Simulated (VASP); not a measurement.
# PbO2 (Fm-3m) in VASP: single point with PBE

Aim: the single point of PbO2 with PBE.

Program: VASP 6.6.1. These are calculated values, not measurements. Logs are shortened: lines on timing, memory, paths and dates and some standing lists are left out, and cuts for length are marked.

## 1. The cell of the first run

Symmetry: Fm-3m, No. 225, cubic system. Conventional cell: a = 5.316 Å, b = 5.316 Å, c = 5.316 Å, α = 90.00°, β = 90.00°, γ = 90.00°. Within 3.0 Å of Pb (site symmetry m-3m) lie 8 O at 2.30 Å. O (site symmetry -43m) has 4 Pb at 2.30 Å and 6 O at 2.66 Å within 3.0 Å.

## 2. Single point, PBE

Input file INCAR:

```
SYSTEM = PbO2
PREC = Accurate ; ENCUT = 600
EDIFF = 1E-6 ; ISMEAR = -1
SIGMA = 0.02 ; LREAL = .FALSE.
LASPH = .TRUE. ; NELM = 120
ALGO = Normal ; ISIF = 2
LWAVE = .FALSE. ; LCHARG = .FALSE.
GGA = PE ; NBANDS = 20
GGA_COMPAT = .FALSE.
```

Input file KPOINTS:

```
Automatic mesh
0
G
  6 6 6
  0 0 0
```

Input file POSCAR:

```
PbO2
1.0
    0.0000000000      2.6581699692      2.6581699692
    2.6581699692      0.0000000000      2.6581699692
    2.6581699692      2.6581699692      0.0000000000
Pb O
1 2
Direct
    0.0000000000      0.0000000000      0.0000000000
    0.2500000000      0.2500000000      0.2500000000
    0.7500000000      0.7500000000      0.7500000000
```

Potentials or basis: VASP PAW PBE potentials, release 64 (Pb_d, O).

On the command line:

```
$ cat potpaw_PBE.64/Pb_d/POTCAR potpaw_PBE.64/O/POTCAR > POTCAR
$ mpirun -np 1 vasp_std > vasp.out
```

OUTCAR:

```text
SYSTEM = PbO2
   PREC = Accurate
   ENCUT = 600
   EDIFF = 1E-6
   ISMEAR = -1
   LREAL = .FALSE.
   LASPH = .TRUE.
   NELM = 120
   ISIF = 2
   GGA = PE

 ion  position               nearest neighbor table
   1  0.000  0.000  0.000-   3 2.30   3 2.30   3 2.30   2 2.30   3 2.30   2 2.30   2 2.30   2 2.30

   2  0.250  0.250  0.250-   1 2.30   1 2.30   1 2.30   1 2.30
   3  0.750  0.750  0.750-   1 2.30   1 2.30   1 2.30   1 2.30

  LATTYP: Found a face centered cubic cell.
 ALAT       =     5.3163399384

  Lattice vectors:

 A1 = (   0.0000000000,   2.6581699692,   2.6581699692)
 A2 = (   2.6581699692,   0.0000000000,   2.6581699692)
 A3 = (   2.6581699692,   2.6581699692,   0.0000000000)

Analysis of symmetry for initial positions (statically):
=====================================================================
 Subroutine PRICEL returns:
 Original cell was already a primitive cell.

 Routine SETGRP: Setting up the symmetry group for a
 face centered cubic supercell.

 Subroutine GETGRP returns: Found 48 space group operations
 (whereof 48 operations were pure point group operations)
 out of a pool of 48 trial point group operations.

The static configuration has the point symmetry O_h .

Analysis of symmetry for dynamics (positions and initial velocities):
=====================================================================
 Subroutine PRICEL returns:
 Original cell was already a primitive cell.

 Routine SETGRP: Setting up the symmetry group for a
 face centered cubic supercell.

 Subroutine GETGRP returns: Found 48 space group operations
 (whereof 48 operations were pure point group operations)
 out of a pool of 48 trial point group operations.

The dynamic configuration has the point symmetry O_h .

 Subroutine INISYM returns: Found 48 space group operations
 (whereof 48 operations are pure point group operations),
 and found     1 'primitive' translations

----------------------------------------------------------------------------------------

                                     Primitive cell

  volume of cell :      37.5646

  direct lattice vectors                    reciprocal lattice vectors
     0.000000000  2.658169969  2.658169969    -0.188099334  0.188099334  0.188099334
     2.658169969  0.000000000  2.658169969     0.188099334 -0.188099334  0.188099334
     2.658169969  2.658169969  0.000000000     0.188099334  0.188099334 -0.188099334

  length of vectors
     3.759220022  3.759220022  3.759220022     0.325797603  0.325797603  0.325797603

  position of ions in fractional coordinates (direct lattice)
     0.000000000  0.000000000  0.000000000
     0.250000000  0.250000000  0.250000000
     0.750000000  0.750000000  0.750000000

  ion indices of the primitive-cell ions
   primitive index   ion index
                 1           1
                 2           2
                 3           3

----------------------------------------------------------------------------------------

 KPOINTS: Automatic mesh

Automatic generation of k-mesh.
 Grid dimensions read from file:
 generate k-points for:    6    6    6

 Generating k-lattice:

  Cartesian coordinates                     Fractional coordinates (reciprocal lattice)
    -0.031349889  0.031349889  0.031349889     0.166666667  0.000000000  0.000000000
     0.031349889 -0.031349889  0.031349889     0.000000000  0.166666667  0.000000000
     0.031349889  0.031349889 -0.031349889     0.000000000  0.000000000  0.166666667

  Length of vectors
     0.054299600  0.054299600  0.054299600

  Shift w.r.t. Gamma in fractional coordinates (k-lattice)
     0.000000000  0.000000000  0.000000000

 Subroutine IBZKPT returns following result:
 ===========================================

 Found     16 irreducible k-points:

 Following reciprocal coordinates:
            Coordinates               Weight
  0.000000  0.000000  0.000000      1.000000
  0.166667  0.000000  0.000000      8.000000
  0.333333  0.000000  0.000000      8.000000
  0.500000  0.000000  0.000000      4.000000
  0.166667  0.166667  0.000000      6.000000
  0.333333  0.166667  0.000000     24.000000
[... 8 lines left out ...]
 -0.333333  0.333333  0.166667     24.000000
 -0.333333  0.500000  0.166667     12.000000
   k-points           NKPTS =     16   k-points in BZ     NKDIM =     16   number of bands    NBANDS=     20
   number of dos      NEDOS =    301   number of ions     NIONS =      3
   total plane-waves  NPLWV =  27000
   dimension x,y,z NGX =    30 NGY =   30 NGZ =   30
   dimension x,y,z NGXF=    60 NGYF=   60 NGZF=   60
   ions per type =               1   2
   NGX,Y,Z   is equivalent  to a cutoff of  13.27, 13.27, 13.27 a.u.
   NGXF,Y,Z  is equivalent  to a cutoff of  26.53, 26.53, 26.53 a.u.
 SYSTEM =  PbO2
   PREC   = accura    normal or accurate (medium, high low for compatibility)
   ISTART =      0    job   : 0-new  1-cont  2-samecut
   ICHARG =      2    charge: 1-file 2-atom 10-const
   ISPIN  =      1    spin polarized calculation?
   LNONCOLLINEAR =      F non collinear calculations
   LSORBIT =      F    spin-orbit coupling
   LASPH  =      T    aspherical Exc in radial PAW
   ENCUT  =  600.0 eV  44.10 Ry    6.64 a.u.   7.51  7.51  7.51*2*pi/ulx,y,z
   NELM   =    120;   NELMIN=  2; NELMDL= -5     # of ELM steps
   EDIFF  = 0.1E-05   stopping-criterion for ELM
   LREAL  =      F    real-space projection
   EDIFFG = 0.1E-04   stopping-criterion for IOM
   NSW    =      0    number of steps for IOM
   IBRION =     -1    ionic relax: 0-MD 1-quasi-New 2-CG
   NFREE  =      0    steps in history (QN), initial steepest desc. (CG)
   ISIF   =      2    stress and relaxation
   ISYM   =      2    0-nonsym 1-usesym 2-fastsym
   POTIM  = 0.5000    time-step for ionic-motion
   TEBEG  =    0.0;   TEEND  =   0.0 temperature during run
   PSTRESS=    0.0 pullay stress
   NELECT =      26.0000    total number of electrons
   NUPDOWN=      -1.0000    fix difference up-down
   EMIN   =  10.00;   EMAX   =-10.00  energy-range for DOS
   EFERMI =   0.00;   METHOD = LEGACY
   ISMEAR =    -1;   SIGMA  =   0.02  broadening in eV -4-tet -1-fermi 0-gaus
   EFERMI_NEDOS =   21; number of points for ismear=-14 and -15
   IALGO  =     38    algorithm
   IMIX   =      4    mixing-type and parameters
     AMIX     =   0.40;   BMIX     =  1.00
     AMIX_MAG =   1.60;   BMIX_MAG =  1.00
  volume/ion in A,a.u.               =      12.52        84.50
  Fermi-wavevector in a.u.,A,eV,Ry     =   1.448127  2.736562 28.532379  2.097071
  Thomas-Fermi vector in A             =   2.566003
   LORBIT       =      0    0 simple, 1 ext, 2 COOP (PROOUT), +10 PAW based schemes
   GGA     = PE    functional components
   LHFCALC =     F    Hartree Fock is set to
   AEXX    =    0.0000 exact exchange contribution
   IVDW    =     0    specifies the selected vdW correction
   LEPSILON=     F    determine dielectric tensor
   LRPA    =     F    only Hartree local field effects (RPA)
 non-spin polarized calculation
  energy-cutoff  :      600.00
  volume of cell :       37.56
 maximum number of plane-waves:      1272
   NGX = 15   NGY = 15   NGZ = 15

 number of electron      26.0000007 magnetization

 Free energy of the ion-electron system (eV)
  ---------------------------------------------------
  ext. energy  EPLUGINS =         0.00000000
  ---------------------------------------------------
  free energy    TOTEN  =       -15.56552837 eV

  energy without entropy =      -15.56489006  energy(sigma->0) =      -15.56520922

 E-fermi :   6.3182     XC(G=0): -11.4114

 val. band max:        6.2702262319   @ k =  -0.3333   0.5000   0.1667
 cond. band min:       6.7791567669   @ k =   0.1667   0.1667   0.0000
 fundamental gap:      0.5089305350
 Fermi energy:         6.3181977464

 k-point     1 :       0.0000    0.0000    0.0000
  band No.  band energies     occupation
      1     -12.6304      2.00000
      2      -9.5063      2.00000
      3      -9.4897      2.00000
      4      -9.4897      2.00000
      5      -9.4897      2.00000
      6      -9.2010      2.00000
[... 12 lines left out ...]
     19      22.1256      0.00000
     20      22.1256      0.00000

 k-point     2 :       0.1667    0.0000    0.0000
  band No.  band energies     occupation
      1     -12.3984      2.00000
      2     -10.4386      2.00000
      3      -9.4539      2.00000
      4      -9.4539      2.00000
      5      -9.2019      2.00000
      6      -9.2019      2.00000
[... 12 lines left out ...]
     19      21.9402      0.00000
     20      21.9402      0.00000

 k-point     3 :       0.3333    0.0000    0.0000
  band No.  band energies     occupation
      1     -11.9834      2.00000
      2     -10.8896      2.00000
      3      -9.4087      2.00000
      4      -9.4087      2.00000
      5      -9.1741      2.00000
      6      -9.1741      2.00000
[... 12 lines left out ...]
     19      21.7335      0.00000
     20      21.7335      0.00000

 k-point     4 :       0.5000    0.0000    0.0000
  band No.  band energies     occupation
      1     -11.9157      2.00000
      2     -10.7826      2.00000
      3      -9.4020      2.00000
      4      -9.4020      2.00000
      5      -9.1428      2.00000
      6      -9.1428      2.00000
[... 12 lines left out ...]
     19      21.6480      0.00000
     20      21.6480      0.00000

 k-point     5 :       0.1667    0.1667    0.0000
  band No.  band energies     occupation
      1     -12.3109      2.00000
      2     -10.6235      2.00000
      3      -9.4190      2.00000
      4      -9.4190      2.00000
      5      -9.2324      2.00000
      6      -9.1821      2.00000
[... 12 lines left out ...]
     19      22.0500      0.00000
     20      22.2011      0.00000
[... 169 lines left out ...]
      6      -9.1250      2.00000
[... 12 lines left out ...]
     19      22.5346      0.00000
     20      23.5302      0.00000

 k-point    14 :       0.5000    0.3333    0.1667
  band No.  band energies     occupation
      1     -11.5708      2.00000
      2     -11.3937      2.00000
      3      -9.2899      2.00000
      4      -9.2761      2.00000
      5      -9.1877      2.00000
      6      -8.9158      2.00000
[... 12 lines left out ...]
     19      22.2250      0.00000
     20      24.1943      0.00000

 k-point    15 :      -0.3333    0.3333    0.1667
  band No.  band energies     occupation
      1     -11.5883      2.00000
      2     -11.3411      2.00000
      3      -9.2808      2.00000
      4      -9.2531      2.00000
      5      -9.1695      2.00000
      6      -8.4492      2.00000
[... 12 lines left out ...]
     19      22.2834      0.00000
     20      24.1889      0.00000

 k-point    16 :      -0.3333    0.5000    0.1667
  band No.  band energies     occupation
      1     -11.5983      2.00000
      2     -11.3041      2.00000
      3      -9.3127      2.00000
      4      -9.1861      2.00000
      5      -9.1612      2.00000
      6      -8.6849      2.00000
[... 12 lines left out ...]
     19      23.1104      0.00000
     20      23.2962      0.00000

------------------------ aborting loop because EDIFF is reached ----------------------------------------

  FORCE on cell =-STRESS in cart. coord.  units (eV):
  Direction    XX          YY          ZZ          XY          YZ          ZX
  --------------------------------------------------------------------------------------
  -------------------------------------------------------------------------------------
  Total        1.7831035      1.7831035      1.7831035      0.0000000      0.0000000      0.0000000
  in kB       76.0516956     76.0516956     76.0516956      0.0000000      0.0000000      0.0000000
  external PRESSURE =      76.0516956 kB  Pullay stress =       0.0000000 kB

 VOLUME and BASIS-vectors are now :
 -----------------------------------------------------------------------------
  energy-cutoff  :      600.00
  volume of cell :       37.56
      direct lattice vectors                 reciprocal lattice vectors
     0.000000000  2.658169969  2.658169969    -0.188099334  0.188099334  0.188099334
     2.658169969  0.000000000  2.658169969     0.188099334 -0.188099334  0.188099334
     2.658169969  2.658169969  0.000000000     0.188099334  0.188099334 -0.188099334

 POSITION                                       TOTAL-FORCE (eV/Angst)
 -----------------------------------------------------------------------------------
      0.00000      0.00000      0.00000        -0.000000     -0.000000     -0.000000
      1.32908      1.32908      1.32908        -0.000000      0.000000     -0.000000
      3.98725      3.98725      3.98725         0.000000     -0.000000      0.000000
 -----------------------------------------------------------------------------------
    total drift:                                0.000000     -0.000000      0.000000

  FREE ENERGIE OF THE ION-ELECTRON SYSTEM (eV)
  ---------------------------------------------------
  free  energy   TOTEN  =       -15.5655283719 eV

  energy  without entropy=      -15.5648900583  energy(sigma->0) =      -15.56520922
```

Run time: 12 s. Hardware: 1 thread of AMD EPYC 7R13 (Zen 3), shared host; peak memory 0.14 GiB.

Results:

```
Free energy            : -15.5655 eV
Pressure               : 7.6 GPa
Band gap on the k mesh : zero (bands 13 and 14 overlap by 1.29 eV)
```

Levels at points of the mesh, in eV from the Fermi level:
```csv
k point,band 10,band 11,band 12,band 13,band 14,band 15,band 16,band 17
"(0.00, 0.00, 0.00)",-2.09,-2.09,-1.34,-1.34,-1.34,7.09,7.09,7.09
"(0.50, 0.00, 0.00)",-3.00,-3.00,-1.52,-1.52,2.84,7.30,9.84,9.84
"(0.50, 0.50, 0.00)",-4.80,-0.33,-0.18,-0.18,1.86,6.47,9.51,11.26
```

Caveat: the cell stands under pressure; the structure was generated, so it needn't be the stable form of PbO2; spin-orbit coupling is left out, which moves the levels of the heavy elements.

The gap in the log of VASP goes by the Fermi energy; the results here count the filled bands.